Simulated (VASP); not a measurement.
Wanted: the native input for a VASP 6.6.1 run.

| Item | Value |
| --- | --- |
| Task | single point |
| Functional | PBE |
| Potentials or basis | VASP PAW PBE potentials, release 64 (Sn_d, As) |
| Cutoff | 500 eV |
| k mesh | 5 × 5 × 1 |
| Occupations | gaussian, width 0.2 eV |
| Spin | no spin polarisation |
| Dipole correction | no |
| Further INCAR settings | ALGO = Normal; EDIFF = 1e-06; NBANDS = 63 |

The structure of Sn3As2 lies in POSCAR:

```
Sn3As2
1.0
    4.1673390414     -0.0000000032      0.0000000000
   -2.0836695180      3.6090214776      0.0000000000
    0.0000000000      0.0000000000     19.1165859733
Sn As
6 4
Direct
    0.3333333333      0.6666666667      0.8306446239
    0.6666666667      0.3333333333      0.3306446239
    0.6666666667      0.3333333333      0.1693553761
    0.3333333333      0.6666666667      0.6693553761
    0.0000000000      0.0000000000      0.0000000000
    0.0000000000      0.0000000000      0.5000000000
    0.6666666667      0.3333333333      0.9040257934
    0.3333333333      0.6666666667      0.4040257934
    0.6666666667      0.3333333333      0.5959742066
    0.3333333333      0.6666666667      0.0959742066
```

The cell was generated, and may not be a known phase.

These files were run (other wordings do the same):

INCAR

```
PREC     = Accurate       # precision mode
ENCUT    = 500            # plane-wave cutoff, eV
EDIFF    = 1E-6           # SCF threshold, eV
ISMEAR   = 0              # smearing method
SIGMA    = 0.2            # smearing width, eV
LREAL    = F              # projectors in reciprocal space
LASPH    = T              # aspherical terms in the spheres
NELM     = 120            # most SCF steps
ALGO     = Normal         # electronic algorithm
ISIF     = 2              # what is computed and relaxed
LWAVE    = F              # write WAVECAR
LCHARG   = F              # write CHGCAR
GGA      = PE             # functional
NBANDS   = 63             # bands
GGA_COMPAT= F
```

KPOINTS

```
regular mesh
0
Gamma
  5 5 1
```

Potentials or basis: VASP PAW PBE potentials, release 64 (Sn_d, As).

Command:

```console
$ cat potpaw_PBE.64/Sn_d/POTCAR potpaw_PBE.64/As/POTCAR > POTCAR
$ mpirun -np 1 vasp_std > vasp.out
```

Results of the run:

```
Pressure               : 0.1 GPa
Largest force          : 0.055 eV/Å
Band gap on the k mesh : zero (bands 52 and 53 overlap by 0.39 eV)
```

Caveat: semilocal functionals underestimate gaps, and a narrow one can read as zero; spin-orbit coupling is left out, which moves the levels of the heavy elements.

Wall time 2.2 min on 1 thread of Intel Xeon 8481C, with other jobs on the host, peak memory 0.36 GiB.
